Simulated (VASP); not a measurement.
**Al3Pd: single point with PBE**

Crystal: Al3Pd.

```xyz
4
Lattice="4.0261 -0.0218 -0.0222 -0.0218 3.9216 0.0237 -0.0222 0.0237 3.9853" Properties=species:S:1:pos:R:3 pbc="T T T"
Al   -0.0767    2.0162    2.0317
Al    2.0440    0.0194    1.9739
Al    1.8776    1.9734    0.0242
Pd    0.0379   -0.0046    0.0283
```

```
Program             : VASP 6.6.1
Task                : single point
Functional          : PBE
Potentials or basis : VASP PAW PBE potentials, release 64 (Al, Pd)
Cutoff              : 520 eV
k mesh              : 8 × 8 × 8
Occupations         : gaussian, width 0.1 eV
Spin                : no spin polarisation
```

| Item | Value |
| --- | --- |
| Pressure | -0.9 GPa |
| Largest force | 0.377 eV/Å |

Forces in eV/Å, atoms in the order of the input:
```
Al   0.021 -0.113 -0.011
Al  -0.289  0.082  0.130
Al   0.368 -0.018 -0.080
Pd  -0.101  0.049 -0.039
```

Stress tensor (GPa, compression positive):
```
-1.77 -0.10  0.14
-0.10  0.21 -0.15
 0.14 -0.15 -1.05
```

Levels at points of the mesh, in eV from the Fermi level:
```tsv
k point	band 5	band 6	band 7	band 8	band 9	band 10	band 11	band 12	band 13	band 14
(0.00, 0.00, 0.00)	-3.58	-3.57	-2.39	-2.25	-1.99	0.13	1.55	1.83	5.59	5.73
(0.50, 0.00, 0.00)	-4.30	-3.50	-3.10	0.46	0.73	0.95	1.09	1.24	1.51	3.95
(0.00, 0.50, 0.00)	-4.39	-3.49	-3.00	0.39	0.58	0.71	1.17	1.27	1.36	3.79
(0.50, 0.50, 0.00)	-4.13	-4.03	-3.09	-2.71	-2.47	1.14	3.44	3.57	3.80	4.05
(0.00, 0.00, 0.50)	-4.31	-3.52	-3.05	0.44	0.77	0.80	1.04	1.24	1.57	3.74
(0.50, 0.00, 0.50)	-4.05	-4.04	-3.11	-2.75	-2.43	1.28	3.62	3.77	4.00	4.16
(0.00, 0.50, 0.50)	-4.11	-4.07	-3.07	-2.68	-2.47	1.02	3.07	3.38	3.75	3.95
(0.50, 0.50, 0.50)	-3.68	-3.58	-3.53	-3.08	-3.05	-1.17	-0.76	-0.66	-0.61	11.29
```

Wall time 3.3 min on 1 thread of Intel(R) Xeon(R) Platinum 8259CL CPU @ 2.50GHz (Skylake/Cascade Lake) (shared host), peak memory 0.38 GiB.
